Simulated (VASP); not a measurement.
# WSe2 (v_r1.a) in VASP: single point with PBEsol+D4

Aim: the single point of WSe2 (v_r1.a) with PBEsol+D4.

All numbers are computed with VASP 6.6.1; they aren't measurements. Logs are shortened: lines on timing, memory, paths and dates and some standing lists are left out, and cuts for length are marked.

### 1 The cell of the first run

The cell holds a slab with vacuum, 3 atoms: a = 3.303 Å, b = 3.303 Å, c = 21.560 Å, α = 90.00°, β = 90.00°, γ = 120.00°.

### 2 Single point, PBEsol+D4

The input, INCAR:

```
  ALGO = Normal
  DIPOL = 0.5 0.5 0.426
  EDIFF = 1E-6
  ENCUT = 400
  GGA = PS
  GGA_COMPAT = F
  IDIPOL = 3
  ISIF = 2
  ISMEAR = 0
  IVDW = 13
  LASPH = T
  LCHARG = F
  LDIPOL = T
  LREAL = F
  LWAVE = F
  NBANDS = 20
  NELM = 120
  NELMDL = -8
  PREC = Accurate
  SIGMA = 0.04
```

The input, KPOINTS:

```
k-points
0
Gamma
  12 12 1
```

The input, POSCAR:

```
WSe2
1.0
    3.3030855975      0.0000000000      0.0000000000
   -1.6515427988      2.8605560383      0.0000000000
    0.0000000000      0.0000000000     21.5600000000
Se W
2 1
Direct
    0.6666666667      0.3333333333      0.3490635011
    0.6666666667      0.3333333333      0.5029094025
    0.3333333333      0.6666666667      0.4259204950
```

Potentials or basis: VASP PAW PBE potentials, release 64 (Se, W_sv).

Command:

```console
> cat potpaw_PBE.64/Se/POTCAR potpaw_PBE.64/W_sv/POTCAR > POTCAR
> mpirun -np 1 vasp_std > vasp.out
```

OUTCAR:

```text
EDIFF = 1E-6
   ENCUT = 400
   GGA = PS
   ISIF = 2
   ISMEAR = 0
   IVDW = 13
   LASPH = T
   LREAL = F
   NELM = 120
   NELMDL = -8
   PREC = Accurate

 ion  position               nearest neighbor table
   1  0.667  0.333  0.349-   3 2.53   3 2.53   3 2.53
   2  0.667  0.333  0.503-   3 2.53   3 2.53   3 2.53
   3  0.333  0.667  0.426-   1 2.53   1 2.53   1 2.53   2 2.53   2 2.53   2 2.53

  LATTYP: Found a hexagonal cell.
 ALAT       =     3.3030855975
 C/A-ratio  =     6.5272301803

  Lattice vectors:

 A1 = (   3.3030855975,   0.0000000000,   0.0000000000)
 A2 = (  -1.6515427988,   2.8605560383,   0.0000000000)
 A3 = (   0.0000000000,   0.0000000000,  21.5600000000)

Analysis of symmetry for initial positions (statically):
=====================================================================
 Subroutine PRICEL returns:
 Original cell was already a primitive cell.

 Routine SETGRP: Setting up the symmetry group for a
 hexagonal supercell.

 Subroutine GETGRP returns: Found  6 space group operations
 (whereof  6 operations were pure point group operations)
 out of a pool of 24 trial point group operations.

The static configuration has the point symmetry C_3v.

Analysis of symmetry for dynamics (positions and initial velocities):
=====================================================================
 Subroutine PRICEL returns:
 Original cell was already a primitive cell.

 Routine SETGRP: Setting up the symmetry group for a
 hexagonal supercell.

 Subroutine GETGRP returns: Found  6 space group operations
 (whereof  6 operations were pure point group operations)
 out of a pool of 24 trial point group operations.

The dynamic configuration has the point symmetry C_3v.

 Subroutine INISYM returns: Found  6 space group operations
 (whereof  6 operations are pure point group operations),
 and found     1 'primitive' translations

----------------------------------------------------------------------------------------

                                     Primitive cell

  volume of cell :     203.7131

  direct lattice vectors                    reciprocal lattice vectors
     3.303085597  0.000000000  0.000000000     0.302747225  0.174791192  0.000000000
    -1.651542799  2.860556038  0.000000000     0.000000000  0.349582384  0.000000000
     0.000000000  0.000000000 21.560000000     0.000000000  0.000000000  0.046382189

  length of vectors
     3.303085597  3.303085598 21.560000000     0.349582384  0.349582384  0.046382189

  position of ions in fractional coordinates (direct lattice)
     0.666666667  0.333333333  0.349063501
     0.666666667  0.333333333  0.502909403
     0.333333333  0.666666667  0.425920495

  ion indices of the primitive-cell ions
   primitive index   ion index
                 1           1
                 2           2
                 3           3

----------------------------------------------------------------------------------------

 KPOINTS: k-points

Automatic generation of k-mesh.
 Grid dimensions read from file:
 generate k-points for:   12   12    1

 Generating k-lattice:

  Cartesian coordinates                     Fractional coordinates (reciprocal lattice)
     0.025228935  0.014565933  0.000000000     0.083333333  0.000000000  0.000000000
     0.000000000  0.029131865  0.000000000     0.000000000  0.083333333  0.000000000
     0.000000000  0.000000000  0.046382189     0.000000000  0.000000000  1.000000000

  Length of vectors
     0.029131865  0.029131865  0.046382189

  Shift w.r.t. Gamma in fractional coordinates (k-lattice)
     0.000000000  0.000000000  0.000000000

 Subroutine IBZKPT returns following result:
 ===========================================

 Found     19 irreducible k-points:

 Following reciprocal coordinates:
            Coordinates               Weight
  0.000000  0.000000  0.000000      1.000000
  0.083333  0.000000  0.000000      6.000000
  0.166667  0.000000  0.000000      6.000000
  0.250000 -0.000000  0.000000      6.000000
  0.333333  0.000000  0.000000      6.000000
  0.416667 -0.000000  0.000000      6.000000
[... 11 lines left out ...]
  0.333333  0.250000  0.000000     12.000000
  0.333333  0.333333  0.000000      2.000000
   k-points           NKPTS =     19   k-points in BZ     NKDIM =     19   number of bands    NBANDS=     20
   number of dos      NEDOS =    301   number of ions     NIONS =      3
   total plane-waves  NPLWV =  82944
   dimension x,y,z NGX =    24 NGY =   24 NGZ =  144
   dimension x,y,z NGXF=    48 NGYF=   48 NGZF=  288
   ions per type =               2   1
   NGX,Y,Z   is equivalent  to a cutoff of  12.08, 12.08, 11.10 a.u.
   NGXF,Y,Z  is equivalent  to a cutoff of  24.16, 24.16, 22.21 a.u.
 SYSTEM =  unknown system
   PREC   = accura    normal or accurate (medium, high low for compatibility)
   ISTART =      0    job   : 0-new  1-cont  2-samecut
   ICHARG =      2    charge: 1-file 2-atom 10-const
   ISPIN  =      1    spin polarized calculation?
   LNONCOLLINEAR =      F non collinear calculations
   LSORBIT =      F    spin-orbit coupling
   LASPH  =      T    aspherical Exc in radial PAW
   ENCUT  =  400.0 eV  29.40 Ry    5.42 a.u.   5.39  5.39 35.16*2*pi/ulx,y,z
   NELM   =    120;   NELMIN=  2; NELMDL= -8     # of ELM steps
   EDIFF  = 0.1E-05   stopping-criterion for ELM
   LREAL  =      F    real-space projection
   EDIFFG = 0.1E-04   stopping-criterion for IOM
   NSW    =      0    number of steps for IOM
   IBRION =     -1    ionic relax: 0-MD 1-quasi-New 2-CG
   NFREE  =      0    steps in history (QN), initial steepest desc. (CG)
   ISIF   =      2    stress and relaxation
   ISYM   =      2    0-nonsym 1-usesym 2-fastsym
   POTIM  = 0.5000    time-step for ionic-motion
   TEBEG  =    0.0;   TEEND  =   0.0 temperature during run
   PSTRESS=    0.0 pullay stress
   NELECT =      26.0000    total number of electrons
   NUPDOWN=      -1.0000    fix difference up-down
   EMIN   =  10.00;   EMAX   =-10.00  energy-range for DOS
   EFERMI =   0.00;   METHOD = LEGACY
   ISMEAR =     0;   SIGMA  =   0.04  broadening in eV -4-tet -1-fermi 0-gaus
   EFERMI_NEDOS =   21; number of points for ismear=-14 and -15
   IALGO  =     38    algorithm
   IMIX   =      4    mixing-type and parameters
     AMIX     =   0.40;   BMIX     =  1.00
     AMIX_MAG =   1.60;   BMIX_MAG =  1.00
  volume/ion in A,a.u.               =      67.90       458.24
  Fermi-wavevector in a.u.,A,eV,Ry     =   0.824251  1.557609  9.243663  0.679390
  Thomas-Fermi vector in A             =   1.935903
   LORBIT       =      0    0 simple, 1 ext, 2 COOP (PROOUT), +10 PAW based schemes
   GGA     = PS    functional components
   LHFCALC =     F    Hartree Fock is set to
   AEXX    =    0.0000 exact exchange contribution
   IVDW    =    13    specifies the selected vdW correction
   LEPSILON=     F    determine dielectric tensor
   LRPA    =     F    only Hartree local field effects (RPA)
 non-spin polarized calculation
 Gauss-broadening in eV      SIGMA  =   0.04
  energy-cutoff  :      400.00
  volume of cell :      203.71
 maximum number of plane-waves:      3755
 NGX is ok and might be reduce to    24
   NGX = 11   NGY = 11   NGZ = 71

 dipolmoment           0.000000      0.000000      0.000102 electrons x Angstroem

 number of electron      25.9999997 magnetization

 dipolmoment           0.000000      0.000000     -0.000142 electrons x Angstroem

 Free energy of the ion-electron system (eV)
  ---------------------------------------------------
  ext. energy  EPLUGINS =         0.00000000
  ---------------------------------------------------
  free energy    TOTEN  =       -23.22654124 eV

  energy without entropy =      -23.22654124  energy(sigma->0) =      -23.22654124

 E-fermi :  -1.7057     XC(G=0):  -3.7331

 val. band max:       -1.9027273410   @ k =   0.3333   0.3333   0.0000
 cond. band min:      -0.3497655983   @ k =   0.3333   0.3333   0.0000
 fundamental gap:      1.5529617427
 Fermi energy:        -1.7057023056

 k-point     1 :       0.0000    0.0000    0.0000
  band No.  band energies     occupation
      1     -75.8740      2.00000
      2     -40.1161      2.00000
      3     -39.9994      2.00000
      4     -39.9994      2.00000
      5     -16.7107      2.00000
      6     -15.3885      2.00000
[... 12 lines left out ...]
     19       3.0210      0.00000
     20       3.2651      0.00000

 k-point     2 :       0.0833    0.0000    0.0000
  band No.  band energies     occupation
      1     -75.8734      2.00000
      2     -40.1132      2.00000
      3     -40.0147      2.00000
      4     -40.0030      2.00000
      5     -16.6065      2.00000
      6     -15.3378      2.00000
[... 12 lines left out ...]
     19       3.1583      0.00000
     20       3.5181      0.00000

 k-point     3 :       0.1667    0.0000    0.0000
  band No.  band energies     occupation
      1     -75.8716      2.00000
      2     -40.1051      2.00000
      3     -40.0565      2.00000
      4     -40.0128      2.00000
      5     -16.3077      2.00000
      6     -15.1932      2.00000
[... 12 lines left out ...]
     19       3.5444      0.00000
     20       4.0106      0.00000

 k-point     4 :       0.2500   -0.0000    0.0000
  band No.  band energies     occupation
      1     -75.8691      2.00000
      2     -40.1130      2.00000
      3     -40.0941      2.00000
      4     -40.0261      2.00000
      5     -15.8588      2.00000
      6     -14.9782      2.00000
[... 314 lines left out ...]
 k-point    18 :       0.3333    0.2500    0.0000
  band No.  band energies     occupation
      1     -75.8633      2.00000
      2     -40.1858      2.00000
      3     -40.1175      2.00000
      4     -40.0680      2.00000
      5     -14.5180      2.00000
      6     -14.3406      2.00000
[... 12 lines left out ...]
     19       5.2087      0.00000
     20       6.5656      0.00000

 k-point    19 :       0.3333    0.3333    0.0000
  band No.  band energies     occupation
      1     -75.8630      2.00000
      2     -40.1687      2.00000
      3     -40.1440      2.00000
      4     -40.0665      2.00000
      5     -14.4304      2.00000
      6     -14.2951      2.00000
[... 12 lines left out ...]
     19       4.5366      0.00000
     20       6.8185      0.00000

------------------------ aborting loop because EDIFF is reached ----------------------------------------

 vacuum level on the upper side and lower side of the slab       (xc-potential included)        -0.185        -0.182

  DFT-D4 for vdW energy calculation

  Edisp (eV):   -0.56627

  FORCE on cell =-STRESS in cart. coord.  units (eV):
  Direction    XX          YY          ZZ          XY          YZ          ZX
  --------------------------------------------------------------------------------------
  -------------------------------------------------------------------------------------
  Total      -1.29548    -1.29548     0.13334     0.00000     0.00000    -0.00000
  in kB     -10.18877   -10.18877     1.04867     0.00000     0.00000    -0.00000
  external pressure =       -6.44 kB  Pullay stress =        0.00 kB

 VOLUME and BASIS-vectors are now :
 -----------------------------------------------------------------------------
  energy-cutoff  :      400.00
  volume of cell :      203.71
      direct lattice vectors                 reciprocal lattice vectors
     3.303085597  0.000000000  0.000000000     0.302747225  0.174791192  0.000000000
    -1.651542799  2.860556038  0.000000000     0.000000000  0.349582384  0.000000000
     0.000000000  0.000000000 21.560000000     0.000000000  0.000000000  0.046382189

 POSITION                                       TOTAL-FORCE (eV/Angst)
 -----------------------------------------------------------------------------------
      1.65154      0.95352      7.52581        -0.000000      0.000000     -0.068336
      1.65154      0.95352     10.84273        -0.000000      0.000000      0.026445
     -0.00000      1.90704      9.18285         0.000000     -0.000000      0.041891
 -----------------------------------------------------------------------------------
    total drift:                                0.000000     -0.000000     -0.000453

  FREE ENERGIE OF THE ION-ELECTRON SYSTEM (eV)
  ---------------------------------------------------
  free  energy   TOTEN  =       -23.7928073510 eV

  energy  without entropy=      -23.7928073510  energy(sigma->0) =      -23.79280735

 vacuum level on the upper side and lower side of the slab         3.113         3.115
```

Run time: 67 s. Hardware: 1 thread of AMD EPYC 9R45 (Zen 5), shared host; peak memory 0.25 GiB.

What came out:

| Quantity | Value |
| --- | --- |
| Free energy | -23.7928 eV |
| Largest force | 0.068 eV/Å |
| Band gap on the k mesh | 1.55 eV, direct |
| Dispersion energy per atom | -0.189 eV |

Forces on the atoms (eV/Å):
```
Se   0.000  0.000 -0.068
Se   0.000  0.000  0.026
W    0.000  0.000  0.042
```

Levels at points of the mesh, in eV from the valence-band top:
```tsv
k point	band 9	band 10	band 11	band 12	band 13	band 14	band 15	band 16	band 17	band 18
(0.00, 0.00, 0.00)	-2.42	-2.11	-1.26	-1.26	-0.28	2.98	2.98	3.21	3.21	4.36
(0.50, 0.00, 0.00)	-4.20	-3.03	-2.08	-0.98	-0.94	2.40	2.79	3.75	4.38	4.51
```

Caveat: the PAW data sets were made with another functional, which shifts forces and pressure a little; spin-orbit coupling is left out, which moves the levels of the heavy elements.
